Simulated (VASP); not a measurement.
HfBi3O, 5 atoms in the cell. The structure is hexagonal, space group P6/mmm (No. 191). Conventional cell: a = 6.575 Å, b = 6.575 Å, c = 3.849 Å, α = 90.00°, β = 90.00°, γ = 120.00°. Within 2.6 Å of Hf (site symmetry 6/mmm) lie 2 O at 1.92 Å. Within 4.3 Å of Bi (site symmetry mmm) lie 6 Bi at 3.29 to 3.85 Å and 2 O at 3.29 Å and 4 Hf at 3.81 Å. Within 2.6 Å of O (site symmetry 6/mmm) lie 2 Hf at 1.92 Å. The cell was generated, and may not be a known phase.

| Quantity | Value |
| --- | --- |
| Program | VASP 6.6.1 |
| Task | relaxation of cell and atoms |
| Functional | PBE |
| Potentials or basis | VASP PAW PBE potentials, release 64 (Hf_pv, Bi_d, O) |
| Cutoff | 600 eV |
| k mesh | 6 × 6 × 10 |
| Occupations | gaussian, width 0.1 eV |
| Spin | no spin polarisation |
| Dipole correction | no |
| Further INCAR settings | ALGO = Normal; EDIFF = 1e-06; IBRION = 2; EDIFFG = -0.01; NSW = 100; ISIF = 3 |

Potentials or basis: VASP PAW PBE potentials, release 64 (Hf_pv, Bi_d, O).

Command:

```console
$ cat potpaw_PBE.64/Hf_pv/POTCAR potpaw_PBE.64/Bi_d/POTCAR potpaw_PBE.64/O/POTCAR > POTCAR
$ mpirun -np 1 vasp_std > vasp.out
```

Hardware: 1 thread of Intel(R) Xeon(R) Platinum 8488C (Sapphire Rapids), on a shared host.

**Question.** How long does it take, and how much memory?

**Answer.** It took 15 min on 1 thread of Intel(R) Xeon(R) Platinum 8488C (Sapphire Rapids), on a shared host, peak memory 0.46 GiB. Counts: scf iterations 43, k points 42, ion steps 5.
